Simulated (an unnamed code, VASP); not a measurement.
## Two plane-wave programs on Zr7Ge

```
Zr Ge
1.0
     3.59003    0.00000    0.00000
     0.00000    3.59003    0.00000
     0.00000    0.00000   13.57321
Zr Ge
7 1
Direct
  0.50000 0.50000 0.89517
  0.50000 0.50000 0.10483
  0.00000 0.00000 0.76262
  0.00000 0.00000 0.23738
  0.50000 0.50000 0.37200
  0.50000 0.50000 0.62800
  0.00000 0.00000 0.50000
  0.00000 0.00000 0.00000
```

Alike in both runs: functional PBE; k mesh 10 × 10 × 4; occupations gaussian, width 0.1 eV; no spin polarisation.

The unnamed code relaxed the structure, and its values are those at the end. VASP's run is a single point on that final structure, the one shown.

|  | VASP | unnamed code |
| --- | --- | --- |
| version | VASP 6.6.1 | unnamed code |
| potentials or method | VASP PAW PBE potentials, release 64 (Zr_sv, Ge_d) | scalar-relativistic, plane waves, PAW |
| plane-wave cutoff (eV) | 620 | 420 |
| valence electrons in the cell | 98 | 98 |

VASP gave:

```
gap on the k mesh at the Fermi level (eV) : none
pressure (GPa)                            : 0.1
rms of the force components (eV/Å)        : 0.005
```

Which values does the unnamed code return?

gap on the k mesh at the Fermi level (eV): none; pressure (GPa): 0.0; rms of the force components (eV/Å): 0.000.

A gap of «none» marks a metal or a gap that the smearing closes. The functional is the same, so the differences come from potentials, cutoffs and numerics.

How long it took:

- unnamed code: 274 s of wall time on 1 thread of an Arm Neoverse V2, started by `dft run input.yaml --threads 1 --pin off --max-ram 2560MiB --backend cpu --events-out ev --progress --plain --runs-dir out`.

Each run was timed once on a shared host, so it is rough. The unnamed code's time covers its whole relaxation, of 8 steps. The unnamed code was a development build.
